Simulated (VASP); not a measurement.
# Yb (Im-3m) in VASP: single point with r2SCAN+D4

Aim: the single point of Yb with r2SCAN+D4.

Program: VASP 6.6.1. These are calculated values, not measurements. Logs are shortened: lines on timing, memory, paths and dates and some standing lists are left out, and cuts for length are marked.

## (1) The cell of the first run

Symmetry: Im-3m, No. 229, cubic system. Conventional cell: a = 4.303 Å, b = 4.303 Å, c = 4.303 Å, α = 90.00°, β = 90.00°, γ = 90.00°. Yb (site symmetry m-3m) has 14 Yb at 3.73 to 4.30 Å within 4.9 Å.

This isn't the form of Yb at room conditions, which is fcc.

## (2) Single point, r2SCAN+D4

Contents of POSCAR:

```
Yb
1.0
   -2.1514830000      2.1514830000      2.1514830000
    2.1514830000     -2.1514830000      2.1514830000
    2.1514830000      2.1514830000     -2.1514830000
Yb
1
Direct
    0.0000000000      0.0000000000      0.0000000000
```

Contents of INCAR.step1:

```
SYSTEM = Yb
ALGO     = Normal         ! electronic algorithm
EDIFF    = 1E-5           ! SCF threshold, eV
ENCUT    = 800            ! plane-wave cutoff, eV
GGA      = PE             ! functional
GGA_COMPAT= .False.      
ISMEAR   = -1             ! smearing method
LASPH    = .True.         ! aspherical terms in the spheres
LCHARG   = .False.        ! write CHGCAR
LMAXMIX  = 6              ! l up to which the mixer works
LREAL    = .False.        ! projectors in reciprocal space
LWAVE    = .True.         ! write WAVECAR
NBANDS   = 18             ! bands
NELM     = 200            ! most SCF steps
PREC     = Accurate       ! precision mode
SIGMA    = 0.15           ! smearing width, eV
```

Contents of INCAR.step2:

```
SYSTEM = Yb
ALGO     = Normal         ! electronic algorithm
EDIFF    = 1E-6           ! SCF threshold, eV
ENCUT    = 800            ! plane-wave cutoff, eV
GGA_COMPAT= .False.      
ISIF     = 2              ! what is computed and relaxed
ISMEAR   = -1             ! smearing method
ISTART   = 1            
IVDW     = 13             ! dispersion correction
LASPH    = .True.         ! aspherical terms in the spheres
LCHARG   = .False.        ! write CHGCAR
LMAXMIX  = 6              ! l up to which the mixer works
LMIXTAU  = .True.       
LREAL    = .False.        ! projectors in reciprocal space
LWAVE    = .False.        ! write WAVECAR
METAGGA  = R2SCAN         ! meta-GGA
NBANDS   = 18             ! bands
NELM     = 200            ! most SCF steps
PREC     = Accurate       ! precision mode
SIGMA    = 0.15           ! smearing width, eV
VDW_A1   = 0.51559235   
VDW_A2   = 5.77342911   
VDW_S6   = 1.0          
VDW_S8   = 0.6018749
```

Contents of KPOINTS:

```
k-points
0
Gamma
  4 4 4
  0 0 0
```

Potentials or basis: VASP PAW PBE potentials, release 64 (Yb).

Command:

```console
cat potpaw_PBE.64/Yb/POTCAR > POTCAR
cp INCAR.step1 INCAR
mpirun -np 1 vasp_std > vasp.out
cp INCAR.step2 INCAR
mpirun -np 1 vasp_std > vasp.out
```

OUTCAR:

```text
SYSTEM = Yb
   EDIFF = 1E-6
   ENCUT = 800
   ISIF = 2
   ISMEAR = -1
   ISTART = 1
   IVDW = 13
   LASPH = .True.
   LREAL = .False.
   METAGGA = R2SCAN
   NELM = 200
   PREC = Accurate

 ion  position               nearest neighbor table
   1  0.000  0.000  0.000-

  LATTYP: Found a body centered cubic cell.
 ALAT       =     4.3029660000

  Lattice vectors:

 A1 = (  -2.1514830000,   2.1514830000,   2.1514830000)
 A2 = (   2.1514830000,  -2.1514830000,   2.1514830000)
 A3 = (   2.1514830000,   2.1514830000,  -2.1514830000)

Analysis of symmetry for initial positions (statically):
=====================================================================
 Subroutine PRICEL returns:
 Original cell was already a primitive cell.

 Routine SETGRP: Setting up the symmetry group for a
 body centered cubic supercell.

 Subroutine GETGRP returns: Found 48 space group operations
 (whereof 48 operations were pure point group operations)
 out of a pool of 48 trial point group operations.

The static configuration has the point symmetry O_h .

Analysis of symmetry for dynamics (positions and initial velocities):
=====================================================================
 Subroutine PRICEL returns:
 Original cell was already a primitive cell.

 Routine SETGRP: Setting up the symmetry group for a
 body centered cubic supercell.

 Subroutine GETGRP returns: Found 48 space group operations
 (whereof 48 operations were pure point group operations)
 out of a pool of 48 trial point group operations.

The dynamic configuration has the point symmetry O_h .

 Subroutine INISYM returns: Found 48 space group operations
 (whereof 48 operations are pure point group operations),
 and found     1 'primitive' translations

----------------------------------------------------------------------------------------

                                     Primitive cell

  volume of cell :      39.8358

  direct lattice vectors                    reciprocal lattice vectors
    -2.151483000  2.151483000  2.151483000     0.000000000  0.232397839  0.232397839
     2.151483000 -2.151483000  2.151483000     0.232397839  0.000000000  0.232397839
     2.151483000  2.151483000 -2.151483000     0.232397839  0.232397839  0.000000000

  length of vectors
     3.726477868  3.726477868  3.726477868     0.328660176  0.328660176  0.328660176

  position of ions in fractional coordinates (direct lattice)
     0.000000000  0.000000000  0.000000000

  ion indices of the primitive-cell ions
   primitive index   ion index
                 1           1

----------------------------------------------------------------------------------------

 KPOINTS: k-points

Automatic generation of k-mesh.
 Grid dimensions read from file:
 generate k-points for:    4    4    4

 Generating k-lattice:

  Cartesian coordinates                     Fractional coordinates (reciprocal lattice)
     0.000000000  0.058099460  0.058099460     0.250000000  0.000000000  0.000000000
     0.058099460  0.000000000  0.058099460     0.000000000  0.250000000  0.000000000
     0.058099460  0.058099460  0.000000000     0.000000000  0.000000000  0.250000000

  Length of vectors
     0.082165044  0.082165044  0.082165044

  Shift w.r.t. Gamma in fractional coordinates (k-lattice)
     0.000000000  0.000000000  0.000000000

 Subroutine IBZKPT returns following result:
 ===========================================

 Found      8 irreducible k-points:

 Following reciprocal coordinates:
            Coordinates               Weight
  0.000000  0.000000  0.000000      1.000000
  0.250000  0.000000  0.000000     12.000000
  0.500000  0.000000  0.000000      6.000000
  0.250000  0.250000  0.000000     24.000000
  0.250000  0.250000  0.250000      2.000000
 -0.250000  0.250000  0.250000      6.000000
  0.500000  0.500000  0.250000     12.000000
  0.500000  0.500000  0.500000      1.000000
   k-points           NKPTS =      8   k-points in BZ     NKDIM =      8   number of bands    NBANDS=     18
   number of dos      NEDOS =    301   number of ions     NIONS =      1
   total plane-waves  NPLWV =  46656
   dimension x,y,z NGX =    36 NGY =   36 NGZ =   36
   dimension x,y,z NGXF=    72 NGYF=   72 NGZF=   72
   ions per type =               1
   NGX,Y,Z   is equivalent  to a cutoff of  16.06, 16.06, 16.06 a.u.
   NGXF,Y,Z  is equivalent  to a cutoff of  32.12, 32.12, 32.12 a.u.
 SYSTEM =  Yb
   PREC   = accura    normal or accurate (medium, high low for compatibility)
   ISTART =      1    job   : 0-new  1-cont  2-samecut
   ICHARG =      0    charge: 1-file 2-atom 10-const
   ISPIN  =      1    spin polarized calculation?
   LNONCOLLINEAR =      F non collinear calculations
   LSORBIT =      F    spin-orbit coupling
   LASPH  =      T    aspherical Exc in radial PAW
   ENCUT  =  800.0 eV  58.80 Ry    7.67 a.u.   8.59  8.59  8.59*2*pi/ulx,y,z
   NELM   =    200;   NELMIN=  2; NELMDL=  0     # of ELM steps
   EDIFF  = 0.1E-05   stopping-criterion for ELM
   LREAL  =      F    real-space projection
   EDIFFG = 0.1E-04   stopping-criterion for IOM
   NSW    =      0    number of steps for IOM
   IBRION =     -1    ionic relax: 0-MD 1-quasi-New 2-CG
   NFREE  =      0    steps in history (QN), initial steepest desc. (CG)
   ISIF   =      2    stress and relaxation
   ISYM   =      2    0-nonsym 1-usesym 2-fastsym
   POTIM  = 0.5000    time-step for ionic-motion
   TEBEG  =    0.0;   TEEND  =   0.0 temperature during run
   PSTRESS=    0.0 pullay stress
   NELECT =      24.0000    total number of electrons
   NUPDOWN=      -1.0000    fix difference up-down
   EMIN   =  10.00;   EMAX   =-10.00  energy-range for DOS
   EFERMI =   0.00;   METHOD = LEGACY
   ISMEAR =    -1;   SIGMA  =   0.15  broadening in eV -4-tet -1-fermi 0-gaus
   EFERMI_NEDOS =   21; number of points for ismear=-14 and -15
   IALGO  =     38    algorithm
   IMIX   =      4    mixing-type and parameters
     AMIX     =   0.40;   BMIX     =  1.00
     AMIX_MAG =   1.60;   BMIX_MAG =  1.00
  volume/ion in A,a.u.               =      39.84       268.83
  Fermi-wavevector in a.u.,A,eV,Ry     =   1.382677  2.612880 26.011550  1.911795
  Thomas-Fermi vector in A             =   2.507346
   LORBIT       =      0    0 simple, 1 ext, 2 COOP (PROOUT), +10 PAW based schemes
   METAGGA = R2SCAN    functional components
   LHFCALC =     F    Hartree Fock is set to
   AEXX    =    0.0000 exact exchange contribution
   IVDW    =    13    specifies the selected vdW correction
   LEPSILON=     F    determine dielectric tensor
   LRPA    =     F    only Hartree local field effects (RPA)
 non-spin polarized calculation
  energy-cutoff  :      800.00
  volume of cell :       39.84
 maximum number of plane-waves:      2093
 NGX is ok and might be reduce to    36

 number of electron      23.9999996 magnetization

 Free energy of the ion-electron system (eV)
  ---------------------------------------------------
  ext. energy  EPLUGINS =         0.00000000
  ---------------------------------------------------
  free energy    TOTEN  =       -35.62413311 eV

  energy without entropy =      -35.38624815  energy(sigma->0) =      -35.50519063

 E-fermi :   1.1673     XC(G=0):  -9.6744

 val. band max:        1.1036864351   @ k =   0.5000   0.5000   0.2500
 cond. band min:       1.4258581471   @ k =   0.5000   0.0000   0.0000
 fundamental gap:      0.3221717120
 Fermi energy:         1.1673485196

 k-point     1 :       0.0000    0.0000    0.0000
  band No.  band energies     occupation
      1     -52.4531      2.00000
      2     -24.0291      2.00000
      3     -24.0291      2.00000
      4     -24.0291      2.00000
      5      -3.9276      2.00000
      6       0.4763      1.98023
[... 10 lines left out ...]
     17       5.9922      0.00000
     18      11.9347      0.00000

 k-point     2 :       0.2500    0.0000    0.0000
  band No.  band energies     occupation
      1     -52.4473      2.00000
      2     -24.1497      2.00000
      3     -24.0685      2.00000
      4     -24.0292      2.00000
      5      -2.5816      2.00000
      6       0.4820      1.97947
[... 10 lines left out ...]
     17       6.0933      0.00000
     18      11.5685      0.00000

 k-point     3 :       0.5000    0.0000    0.0000
  band No.  band energies     occupation
      1     -52.4416      2.00000
      2     -24.2662      2.00000
      3     -24.1076      2.00000
      4     -24.0294      2.00000
      5      -0.3452      1.99992
      6       0.4673      1.98137
[... 10 lines left out ...]
     17       8.2947      0.00000
     18       8.8613      0.00000

 k-point     4 :       0.2500    0.2500    0.0000
  band No.  band energies     occupation
      1     -52.4416      2.00000
      2     -24.2228      2.00000
      3     -24.1282      2.00000
      4     -24.0536      2.00000
      5      -0.4073      1.99994
      6       0.4848      1.97909
[... 10 lines left out ...]
     17       7.5834      0.00000
     18       8.5761      0.00000

 k-point     5 :       0.2500    0.2500    0.2500
  band No.  band energies     occupation
      1     -52.4409      2.00000
      2     -24.1455      2.00000
      3     -24.1455      2.00000
      4     -24.1455      2.00000
      5       0.4707      1.98095
      6       0.5095      1.97540
[... 10 lines left out ...]
     17       6.7781      0.00000
     18      10.0304      0.00000

 k-point     6 :      -0.2500    0.2500    0.2500
  band No.  band energies     occupation
      1     -52.4422      2.00000
      2     -24.1532      2.00000
      3     -24.1109      2.00000
      4     -24.1109      2.00000
      5      -1.3828      2.00000
      6       0.4702      1.98101
[... 10 lines left out ...]
     17       6.2093      0.00000
     18      10.4376      0.00000

 k-point     7 :       0.5000    0.5000    0.2500
  band No.  band energies     occupation
      1     -52.4370      2.00000
      2     -24.2320      2.00000
      3     -24.1528      2.00000
      4     -24.1146      2.00000
      5       0.4354      1.98492
      6       0.4714      1.98086
[... 10 lines left out ...]
     17       8.0165      0.00000
     18       8.5159      0.00000

 k-point     8 :       0.5000    0.5000    0.5000
  band No.  band energies     occupation
      1     -52.4325      2.00000
      2     -24.1976      2.00000
      3     -24.1976      2.00000
      4     -24.1976      2.00000
      5       0.4554      1.98278
      6       0.4905      1.97829
[... 10 lines left out ...]
     17       7.7585      0.00000
     18       7.7585      0.00000

------------------------ aborting loop because EDIFF is reached ----------------------------------------

  DFT-D4 for vdW energy calculation

  Edisp (eV):   -0.05298

  FORCE on cell =-STRESS in cart. coord.  units (eV):
  Direction    XX          YY          ZZ          XY          YZ          ZX
  --------------------------------------------------------------------------------------
  -------------------------------------------------------------------------------------
  Total      -0.01456    -0.01456    -0.01456     0.00000     0.00000     0.00000
  in kB      -0.58549    -0.58549    -0.58549     0.00000     0.00000     0.00000
  external pressure =       -0.59 kB  Pullay stress =        0.00 kB

 VOLUME and BASIS-vectors are now :
 -----------------------------------------------------------------------------
  energy-cutoff  :      800.00
  volume of cell :       39.84
      direct lattice vectors                 reciprocal lattice vectors
    -2.151483000  2.151483000  2.151483000     0.000000000  0.232397839  0.232397839
     2.151483000 -2.151483000  2.151483000     0.232397839  0.000000000  0.232397839
     2.151483000  2.151483000 -2.151483000     0.232397839  0.232397839  0.000000000

 POSITION                                       TOTAL-FORCE (eV/Angst)
 -----------------------------------------------------------------------------------
      0.00000      0.00000      0.00000         0.000000      0.000000      0.000000
 -----------------------------------------------------------------------------------
    total drift:                               -0.000000      0.000000      0.000000

  FREE ENERGIE OF THE ION-ELECTRON SYSTEM (eV)
  ---------------------------------------------------
  free  energy   TOTEN  =       -35.6771102334 eV

  energy  without entropy=      -35.4392252721  energy(sigma->0) =      -35.55816775
```

Run time: 1.7 min. Hardware: 1 thread of AMD EPYC 7R13, shared host; peak memory 0.23 GiB.

Results:

```yaml
Free_energy: -35.6771 eV
Pressure: -0.1 GPa
Band_gap_on_the_k_mesh: zero (bands 12 and 13 overlap by 0.73 eV)
Dispersion_energy_per_atom: -0.053 eV
```

Levels at points of the mesh, in eV from the Fermi level:
```csv
k point,band 9,band 10,band 11,band 12,band 13,band 14,band 15,band 16
"(0.00, 0.00, 0.00)",-0.61,-0.61,-0.61,-0.60,3.13,3.13,3.13,4.82
"(0.50, 0.00, 0.00)",-0.63,-0.61,-0.61,-0.60,0.26,1.56,4.56,5.49
"(0.50, 0.50, 0.50)",-0.58,-0.58,-0.58,-0.35,-0.35,4.90,4.90,4.90
```

Caveat: the k points lie up to 0.52 Å⁻¹ apart, too coarse for converged energies and pressures of a metal; the PAW data sets were made with another functional, which shifts forces and pressure a little; spin-orbit coupling is left out, which moves the levels of the heavy elements. Spin polarisation is off, so any magnetic state and its effect on volume and gap are missing.

The gap in the log of VASP goes by the Fermi energy; the results here count the filled bands.